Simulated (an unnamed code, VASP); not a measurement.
## MoS2 in VASP and in the unnamed code

```
Mo S
1.0
     3.16900    0.00000    0.00000
    -1.58450    2.74443    0.00000
     0.00000    0.00000   12.32400
Mo S
2 4
Direct
  0.66667 0.33333 0.75000
  0.33333 0.66667 0.25000
  0.66667 0.33333 0.37700
  0.33333 0.66667 0.87700
  0.66667 0.33333 0.12300
  0.33333 0.66667 0.62300
```

Alike in both runs: task relaxation of cell and atoms; functional RPBE; dispersion D4; k mesh 10 × 10 × 3; occupations fermi-dirac, width 0.05 eV; no spin polarisation.

|  | VASP | unnamed code |
| --- | --- | --- |
| version | VASP 6.6.1 | unnamed code |
| potentials or method | VASP PAW PBE potentials, release 64 (Mo_sv, S) | unnamed-code PAW |
| plane-wave cutoff (eV) | 600 | 420 |
| valence electrons in the cell | 52 | 52 |

|  | VASP | unnamed code | unnamed code less VASP |
| --- | --- | --- | --- |
| relaxed volume (Å³/atom) | 16.68 | 16.70 | +0.017 |
| relaxed length of the cell vector where the two differ most in proportion (Å) | 3.130 | 3.132 | +0.0016 |

VASP's potentials were made for PBE, not for RPBE.

Noted on the unnamed code's run: odd divisions of the mesh miss points on the zone boundary, where band edges often lie, so the gap on the mesh can be too wide; the plane-wave basis is chosen anew once the cell has moved, so the energies of steps on either side of that aren't comparable.

Time and hardware:

|  | VASP | unnamed code |
| --- | --- | --- |
| wall time | not given | 71 s |
| run on | 1 core | 2 threads |
| processor | Intel Xeon 6975P-C (Granite Rapids) | Intel Xeon at 2.5 GHz (Skylake/Cascade Lake) |
| launch command | `mpirun -np 1 vasp_std > vasp.out` | `dft run input.yaml --threads 2 --pin off --max-ram 5632MiB --backend cpu --events-out ev --progress --plain --runs-dir out` |

Each time is that of a single run on a shared host, so it is rough. The unnamed code's time covers its whole relaxation, of 7 steps. The unnamed code was a development build.
